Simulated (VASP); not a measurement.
SnH2:

```xyz
3
Lattice="0.0000 2.6545 2.6545 2.6545 0.0000 2.6545 2.6545 2.6545 0.0000" Properties=species:S:1:pos:R:3 pbc="T T T"
Sn    0.0000    0.0000    0.0000
H     1.3273    1.3273    1.3273
H     3.9818    3.9818    3.9818
```

Base run:

* Program: VASP 6.6.1
* Functional: PBEsol
* Potentials or basis: VASP PAW PBE potentials, release 64 (Sn_d, H)
* Cutoff: 500 eV
* k mesh: 6 × 6 × 6
* Occupations: fermi-dirac, width 0.02 eV
* Spin: no spin polarisation

Its results: band gap on the k mesh zero (bands 8 and 9 overlap by 5.27 eV); pressure -1.1 GPa.

Q: The run is repeated on the same cell with these changes: functional from PBEsol to HSE06; cutoff from 500 eV to 400 eV; k mesh from 6 × 6 × 6 to 4 × 4 × 4. What comes out?

A: Band gap on the k mesh zero (bands 8 and 9 overlap by 6.14 eV); pressure -1.9 GPa.

Several settings changed at once.

Caveats: some runs use coarse meshes; the structure was generated, so it needn't be the stable form of SnH2; the PAW data sets were made with another functional, which shifts forces and pressure a little; spin-orbit coupling is left out, which moves the levels of the heavy elements.

Wall-clock times with 3 atoms in the input: PBEsol single point, 14 s on one MPI rank of Intel Xeon (Emerald Rapids); HSE06 single point, 4.4 min on one MPI rank of Intel Xeon 8481C. Launch command: `mpirun -np 1 vasp_std > vasp.out`. Each time covers all that its run computed. The hosts were shared, so the times are rough.
